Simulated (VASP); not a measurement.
# ScAl (L11 type) (R-3m) in VASP: single point with LDA

Aim: the single point of ScAl (L11 type) with LDA.

All numbers are computed with VASP 6.6.1; they aren't measurements. Logs are shortened: lines on timing, memory, paths and dates and some standing lists are left out, and cuts for length are marked.

## 1. The cell of the first run

Symmetry: R-3m, No. 166, trigonal system. The conventional cell has a = 3.166 Å, b = 3.166 Å, c = 13.531 Å, α = 90.00°, β = 90.00°, γ = 120.00°. Within 3.8 Å of Al (site symmetry -3m) lie 6 Sc at 2.90 Å and 6 Al at 3.17 Å. Within 3.8 Å of Sc (site symmetry -3m) lie 6 Al at 2.90 Å and 6 Sc at 3.17 Å.

## 2. Single point, LDA

Input file INCAR:

```
  ALGO = Normal
  EDIFF = 1E-6
  ENCUT = 520
  GGA = CA
  ISIF = 2
  ISMEAR = -1
  LASPH = True
  LCHARG = True
  LELF = True
  LREAL = False
  LVHAR = True
  LWAVE = False
  NBANDS = 14
  NELM = 100
  PREC = Accurate
  SIGMA = 0.05
```

Input file KPOINTS:

```
k-points
0
Gamma
  14 14 14
```

Input file POSCAR:

```
ScAl
1.0
    1.5828569181     -0.9138628677      4.5104015995
    0.0000000000      1.8277257355      4.5104015995
   -1.5828569181     -0.9138628677      4.5104015995
Al Sc
1 1
Direct
    0.0000000000      0.0000000000      0.0000000000
    0.5000000000      0.5000000000      0.5000000000
```

Potentials or basis: VASP PAW LDA potentials, release 64 (Al, Sc_sv).

Run with:

```console
> cat potpaw_LDA.64/Al/POTCAR potpaw_LDA.64/Sc_sv/POTCAR > POTCAR
> mpirun -np 1 vasp_std > vasp.out
```

OUTCAR:

```text
EDIFF = 1E-6
   ENCUT = 520
   GGA = CA
   ISIF = 2
   ISMEAR = -1
   LASPH = True
   LREAL = False
   NELM = 100
   PREC = Accurate

 ion  position               nearest neighbor table
   1  0.000  0.000  0.000-   2 2.90   2 2.90   2 2.90   2 2.90   2 2.90   2 2.90
   2  0.500  0.500  0.500-   1 2.90   1 2.90   1 2.90   1 2.90   1 2.90   1 2.90

  LATTYP: Found a trigonal (rhomboedric) cell.
 ALAT       =     4.8666522326
 COS(alpha) =     0.7884306815

  Lattice vectors:

 A1 = (   1.5828569181,  -0.9138628677,   4.5104015995)
 A2 = (   0.0000000000,   1.8277257355,   4.5104015995)
 A3 = (  -1.5828569181,  -0.9138628677,   4.5104015995)

Analysis of symmetry for initial positions (statically):
=====================================================================
 Subroutine PRICEL returns:
 Original cell was already a primitive cell.

 Routine SETGRP: Setting up the symmetry group for a
 trigonal (rhombohedral) supercell.

 Subroutine GETGRP returns: Found 12 space group operations
 (whereof 12 operations were pure point group operations)
 out of a pool of 12 trial point group operations.

The static configuration has the point symmetry D_3d.

Analysis of symmetry for dynamics (positions and initial velocities):
=====================================================================
 Subroutine PRICEL returns:
 Original cell was already a primitive cell.

 Routine SETGRP: Setting up the symmetry group for a
 trigonal (rhombohedral) supercell.

 Subroutine GETGRP returns: Found 12 space group operations
 (whereof 12 operations were pure point group operations)
 out of a pool of 12 trial point group operations.

The dynamic configuration has the point symmetry D_3d.

 Subroutine INISYM returns: Found 12 space group operations
 (whereof 12 operations are pure point group operations),
 and found     1 'primitive' translations

----------------------------------------------------------------------------------------

                                     Primitive cell

  volume of cell :      39.1462

  direct lattice vectors                    reciprocal lattice vectors
     1.582856918 -0.913862868  4.510401599     0.315884521 -0.182376013  0.073903249
     0.000000000  1.827725736  4.510401599     0.000000000  0.364752027  0.073903249
    -1.582856918 -0.913862868  4.510401599    -0.315884521 -0.182376013  0.073903249

  length of vectors
     4.866652233  4.866652233  4.866652233     0.372163581  0.372163581  0.372163581

  position of ions in fractional coordinates (direct lattice)
     0.000000000  0.000000000  0.000000000
     0.500000000  0.500000000  0.500000000

  ion indices of the primitive-cell ions
   primitive index   ion index
                 1           1
                 2           2

----------------------------------------------------------------------------------------

 KPOINTS: k-points

Automatic generation of k-mesh.
 Grid dimensions read from file:
 generate k-points for:   14   14   14

 Generating k-lattice:

  Cartesian coordinates                     Fractional coordinates (reciprocal lattice)
     0.022563180 -0.013026858  0.005278804     0.071428571  0.000000000  0.000000000
     0.000000000  0.026053716  0.005278804     0.000000000  0.071428571  0.000000000
    -0.022563180 -0.013026858  0.005278804     0.000000000  0.000000000  0.071428571

  Length of vectors
     0.026583113  0.026583113  0.026583113

  Shift w.r.t. Gamma in fractional coordinates (k-lattice)
     0.000000000  0.000000000  0.000000000

 Subroutine IBZKPT returns following result:
 ===========================================

 Found    288 irreducible k-points:

 Following reciprocal coordinates:
            Coordinates               Weight
  0.000000  0.000000  0.000000      1.000000
  0.071429  0.000000  0.000000      6.000000
  0.142857  0.000000  0.000000      6.000000
  0.214286 -0.000000  0.000000      6.000000
  0.285714  0.000000  0.000000      6.000000
  0.357143  0.000000  0.000000      6.000000
[... 16 lines left out ...]
  0.214286  0.142857  0.000000     12.000000
  0.285714  0.142857  0.000000     12.000000
 [... further k-points ...]
   k-points           NKPTS =    288   k-points in BZ     NKDIM =    288   number of bands    NBANDS=     14
   number of dos      NEDOS =    301   number of ions     NIONS =      2
   total plane-waves  NPLWV =  46656
   dimension x,y,z NGX =    36 NGY =   36 NGZ =   36
   dimension x,y,z NGXF=    72 NGYF=   72 NGZF=   72
   ions per type =               1   1
   NGX,Y,Z   is equivalent  to a cutoff of  12.30, 12.30, 12.30 a.u.
   NGXF,Y,Z  is equivalent  to a cutoff of  24.60, 24.60, 24.60 a.u.
 SYSTEM =  unknown system
   PREC   = accura    normal or accurate (medium, high low for compatibility)
   ISTART =      0    job   : 0-new  1-cont  2-samecut
   ICHARG =      2    charge: 1-file 2-atom 10-const
   ISPIN  =      1    spin polarized calculation?
   LNONCOLLINEAR =      F non collinear calculations
   LSORBIT =      F    spin-orbit coupling
   LASPH  =      T    aspherical Exc in radial PAW
   ENCUT  =  520.0 eV  38.22 Ry    6.18 a.u.   9.05  9.05  9.05*2*pi/ulx,y,z
   NELM   =    100;   NELMIN=  2; NELMDL= -5     # of ELM steps
   EDIFF  = 0.1E-05   stopping-criterion for ELM
   LREAL  =      F    real-space projection
   EDIFFG = 0.1E-04   stopping-criterion for IOM
   NSW    =      0    number of steps for IOM
   IBRION =     -1    ionic relax: 0-MD 1-quasi-New 2-CG
   NFREE  =      0    steps in history (QN), initial steepest desc. (CG)
   ISIF   =      2    stress and relaxation
   ISYM   =      2    0-nonsym 1-usesym 2-fastsym
   POTIM  = 0.5000    time-step for ionic-motion
   TEBEG  =    0.0;   TEEND  =   0.0 temperature during run
   PSTRESS=    0.0 pullay stress
   NELECT =      14.0000    total number of electrons
   NUPDOWN=      -1.0000    fix difference up-down
   EMIN   =  10.00;   EMAX   =-10.00  energy-range for DOS
   EFERMI =   0.00;   METHOD = LEGACY
   ISMEAR =    -1;   SIGMA  =   0.05  broadening in eV -4-tet -1-fermi 0-gaus
   EFERMI_NEDOS =   21; number of points for ismear=-14 and -15
   IALGO  =     38    algorithm
   IMIX   =      4    mixing-type and parameters
     AMIX     =   0.40;   BMIX     =  1.00
     AMIX_MAG =   1.60;   BMIX_MAG =  1.00
  volume/ion in A,a.u.               =      19.57       132.09
  Fermi-wavevector in a.u.,A,eV,Ry     =   1.162040  2.195937 18.372454  1.350337
  Thomas-Fermi vector in A             =   2.298606
   LORBIT       =      0    0 simple, 1 ext, 2 COOP (PROOUT), +10 PAW based schemes
   GGA     = CA    functional components
   LHFCALC =     F    Hartree Fock is set to
   AEXX    =    0.0000 exact exchange contribution
   IVDW    =     0    specifies the selected vdW correction
   LEPSILON=     F    determine dielectric tensor
   LRPA    =     F    only Hartree local field effects (RPA)
 non-spin polarized calculation
  energy-cutoff  :      520.00
  volume of cell :       39.15
 maximum number of plane-waves:      1072
   NGX = 19   NGY = 19   NGZ = 19

 number of electron      14.0000001 magnetization

 Free energy of the ion-electron system (eV)
  ---------------------------------------------------
  ext. energy  EPLUGINS =         0.00000000
  ---------------------------------------------------
  free energy    TOTEN  =       -11.39129447 eV

  energy without entropy =      -11.37993754  energy(sigma->0) =      -11.38561600

 E-fermi :   5.4029     XC(G=0): -10.4278

 val. band max:        5.3977576078   @ k =  -0.1429  -0.4286   0.0714
 cond. band min:       5.4042822158   @ k =   0.3571   0.2857   0.0714
 fundamental gap:      0.0065246080
 Fermi energy:         5.4028658908

 k-point     1 :       0.0000    0.0000    0.0000
  band No.  band energies     occupation
      1     -43.2096      2.00000
      2     -22.3214      2.00000
      3     -21.9374      2.00000
      4     -21.9374      2.00000
      5      -2.8420      2.00000
      6       3.9169      2.00000
      7       4.6166      2.00000
      8       7.1695      0.00000
      9       7.1695      0.00000
     10       8.2821      0.00000
     11       8.2821      0.00000
     12      10.9770      0.00000
     13      14.5418      0.00000
     14      14.5418      0.00000

 k-point     2 :       0.0714    0.0000    0.0000
  band No.  band energies     occupation
      1     -43.2065      2.00000
      2     -22.3180      2.00000
      3     -21.9596      2.00000
      4     -21.9424      2.00000
      5      -2.7315      2.00000
      6       3.9687      2.00000
      7       4.6423      2.00000
      8       7.0533      0.00000
      9       7.2622      0.00000
     10       8.2175      0.00000
     11       8.3091      0.00000
     12      10.9975      0.00000
     13      13.7545      0.00000
     14      14.3544      0.00000

 k-point     3 :       0.1429    0.0000    0.0000
  band No.  band energies     occupation
      1     -43.1979      2.00000
      2     -22.3085      2.00000
      3     -22.0211      2.00000
      4     -21.9563      2.00000
      5      -2.4037      2.00000
      6       4.0419      2.00000
      7       4.7963      1.99999
      8       6.7297      0.00000
      9       7.5318      0.00000
     10       8.0431      0.00000
     11       8.3385      0.00000
     12      11.0698      0.00000
     13      12.3246      0.00000
     14      13.9979      0.00000
[... 324 lines left out ...]
 k-point    23 :       0.2143    0.1429    0.0000
  band No.  band energies     occupation
      1     -43.1900      2.00000
      2     -22.3008      2.00000
      3     -22.0729      2.00000
      4     -21.9720      2.00000
      5      -2.0168      2.00000
      6       3.7099      2.00000
      7       5.1933      1.97021
      8       6.5214      0.00000
      9       7.7693      0.00000
     10       7.8004      0.00000
     11       8.2147      0.00000
     12      11.4539      0.00000
     13      12.0194      0.00000
     14      12.6753      0.00000

 k-point    24 :       0.2857    0.1429    0.0000
  band No.  band energies     occupation
      1     -43.1787      2.00000
      2     -22.2884      2.00000
      3     -22.1425      2.00000
      4     -21.9991      2.00000
      5      -1.4767      2.00000
      6       3.7649      2.00000
      7       5.4150      0.87947
      8       6.1462      0.00000
      9       7.3417      0.00000
     10       8.0262      0.00000
     11       8.3074      0.00000
     12      10.9642      0.00000
     13      11.7404      0.00000
     14      12.0909      0.00000

 [... further k-points ...]
[... 5 lines left out ...]
  --------------------------------------------------------------------------------------
  -------------------------------------------------------------------------------------
  Total        0.0384369      0.0384369      0.0491152     -0.0000000      0.0000000     -0.0000000
  in kB        1.5731500      1.5731500      2.0101910     -0.0000000      0.0000000     -0.0000000
  external PRESSURE =       1.7188303 kB  Pullay stress =       0.0000000 kB

 VOLUME and BASIS-vectors are now :
 -----------------------------------------------------------------------------
  energy-cutoff  :      520.00
  volume of cell :       39.15
      direct lattice vectors                 reciprocal lattice vectors
     1.582856918 -0.913862868  4.510401599     0.315884521 -0.182376013  0.073903249
     0.000000000  1.827725736  4.510401599     0.000000000  0.364752027  0.073903249
    -1.582856918 -0.913862868  4.510401599    -0.315884521 -0.182376013  0.073903249

 POSITION                                       TOTAL-FORCE (eV/Angst)
 -----------------------------------------------------------------------------------
      0.00000      0.00000      0.00000         0.000000     -0.000000      0.000000
      0.00000      0.00000      6.76560         0.000000      0.000000     -0.000000
 -----------------------------------------------------------------------------------
    total drift:                               -0.000000     -0.000000      0.000000

  FREE ENERGIE OF THE ION-ELECTRON SYSTEM (eV)
  ---------------------------------------------------
  free  energy   TOTEN  =       -11.3912944684 eV

  energy  without entropy=      -11.3799375365  energy(sigma->0) =      -11.38561600
```

It took 3.3 min on 1 thread of AMD EPYC 7R13 (Zen 3), shared host; peak memory 0.27 GiB.

What came out:

| Property | Result |
| --- | --- |
| Free energy | -11.3913 eV |
| Pressure | 0.2 GPa |
| Band gap on the k mesh | zero (bands 7 and 8 overlap by 1.59 eV) |
